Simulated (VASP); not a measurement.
A run of VASP 6.6.1 is set up as follows.

File POSCAR:

```
AsH3
1.0
   12.5572003111      0.0000000000      0.0000000000
    0.0000000000     13.0572003111      0.0000000000
    0.0000000000      0.0000000000     13.5572003111
As H
1 3
Direct
    0.5262628400      0.5096004700      0.4578352900
    0.5290580700      0.4128441100      0.5217632200
    0.5511202500      0.5766399000      0.5477206000
    0.4063777000      0.5214262000      0.4756737900
```

INCAR.step1

```
PREC = Accurate
ENCUT = 440
ISMEAR = 0
SIGMA = 0.005
LREAL = False
LASPH = True
NELM = 120
NBANDS = 12
GGA = PE
ALGO = Normal
EDIFF = 1E-5
LWAVE = True
LCHARG = False
GGA_COMPAT = False
NELMDL = -8
```

File INCAR.step2:

```
PREC = Accurate
ENCUT = 440
EDIFF = 1E-6
ISMEAR = 0
SIGMA = 0.005
LREAL = False
LASPH = True
NELM = 120
ALGO = Normal
ISIF = 2
LWAVE = False
LCHARG = True
METAGGA = R2SCAN
LMIXTAU = True
LUSE_VDW = True
IVDW_NL = 2
BPARAM = 11.95
CPARAM = 0.0093
LELF = True
LVHAR = True
NBANDS = 12
ISTART = 1
GGA_COMPAT = False
```

Contents of KPOINTS:

```
Automatic mesh
0
Gamma
  1 1 1
```

Potentials or basis: VASP PAW PBE potentials, release 64 (As, H).

The run is started by

```console
$ cat potpaw_PBE.64/As/POTCAR potpaw_PBE.64/H/POTCAR > POTCAR
$ cp INCAR.step1 INCAR
$ mpirun -np 1 vasp_gam > vasp.out
$ cp INCAR.step2 INCAR
$ mpirun -np 1 vasp_gam > vasp.out
```

Problem. Estimate the largest force.

Solution. 0.403 eV/Å.

Problem. Predict the gap between the frontier levels.

Solution. 6.81 eV.

Forces on the atoms (eV/Å):
```
As  -0.179 -0.037  0.359
H    0.003  0.173 -0.132
H   -0.037 -0.118 -0.181
H    0.213 -0.018 -0.046
```

Caveat: the PAW data sets were made with another functional, which shifts forces and pressure a little.

Time and hardware: the VASP run behind this (4 atoms in its input) needed 24 min of wall time on one MPI rank of AMD EPYC 9R45 (Zen 5). The host was shared with other jobs, which can slow a run.
